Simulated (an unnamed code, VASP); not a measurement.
## Two plane-wave programs on Zr

INCAR

```
AGGAC = 1.0
AGGAX = 1.0
ALDAC = 0.0
ALDAX = 1.0
ALGO = Normal
EDIFF = 1E-7
ENCUT = 520
GGA = B5
ISIF = 2
ISMEAR = -1
LASPH = T
LCHARG = F
LREAL = F
LWAVE = F
NBANDS = 32
NELM = 60
PREC = Accurate
SIGMA = 0.1
```

The input KPOINTS:

```
k-points
0
Gamma
  13 13 4
```

POSCAR

```
Zr
1.0
    3.3768806601      0.0000000000      0.0000000000
   -1.6884403300      2.9244644372      0.0000000000
    0.0000000000      0.0000000000     10.9791666276
Zr
4
Direct
    0.0000000000      1.0000000000      0.0000000000
    0.0000000000      1.0000000000      0.5000000000
    0.3333333333      0.6666666667      0.2500000000
    0.6666666667      0.3333333333      0.7500000000
```

Input for the unnamed code:

```yaml
crystal:
  lattice:
    - [3.3768806601, 0.0, 0.0]
    - [-1.68844033, 2.9244644372, 0.0]
    - [0.0, 0.0, 10.9791666276]
  atoms:
    - { symbol: Zr, position: [0.0, 1.0, 0.0] }
    - { symbol: Zr, position: [0.0, 1.0, 0.5] }
    - { symbol: Zr, position: [0.3333333333, 0.6666666667, 0.25] }
    - { symbol: Zr, position: [0.6666666667, 0.3333333333, 0.75] }
hamiltonian:
  xc: blyp
  pseudopotentials:
    kind: paw
    paw:
      Zr: "pseudopotentials/Zr.paw"
basis:
  ecutwfc: 420
  fft_grid_basis: typed
kpoints:
  mp_grid: { grid: [13, 13, 4], shift: [0, 0, 0] }
magnetization:
  spin_polarized: false
scf:
  occupations: { method: fermi_dirac, width: 0.1 }
  lower_state_search: "off"
output:
  stress: true
  write_density: true
  write_potential: true
  elf: true
  volumetric_format: npy
```

Alike in both runs: task single point; functional BLYP; k mesh 13 × 13 × 4; occupations fermi-dirac, width 0.1 eV; no spin polarisation.

|  | VASP | unnamed code |
| --- | --- | --- |
| version | VASP 6.6.1 | unnamed code |
| potentials or method | VASP PAW PBE potentials, release 64 (Zr_sv) | plane waves (420 eV) with PAW, scalar-relativistic |
| plane-wave cutoff (eV) | 520 | 420 |
| valence electrons in the cell | 48 | 48 |

|  | VASP | unnamed code | unnamed code less VASP |
| --- | --- | --- | --- |
| pressure (GPa) | -7.8 | -7.9 | -0.10 |
| traceless stress, the component that is largest in VASP (GPa) | -0.33 | -0.35 | -0.020 |

VASP's potentials were made for PBE, not for BLYP.

Time and hardware:

- unnamed code: 7 s of wall time on 2 threads of an Arm Neoverse V1, started by `dft run input.yaml --threads 2 --pin off --max-ram 5120MiB --backend cpu --events-out ev --progress --plain --runs-dir out`.

Each time is that of a single run on a shared host, so it is rough. A run may also have computed things that aren't shown. The unnamed code was a development build.
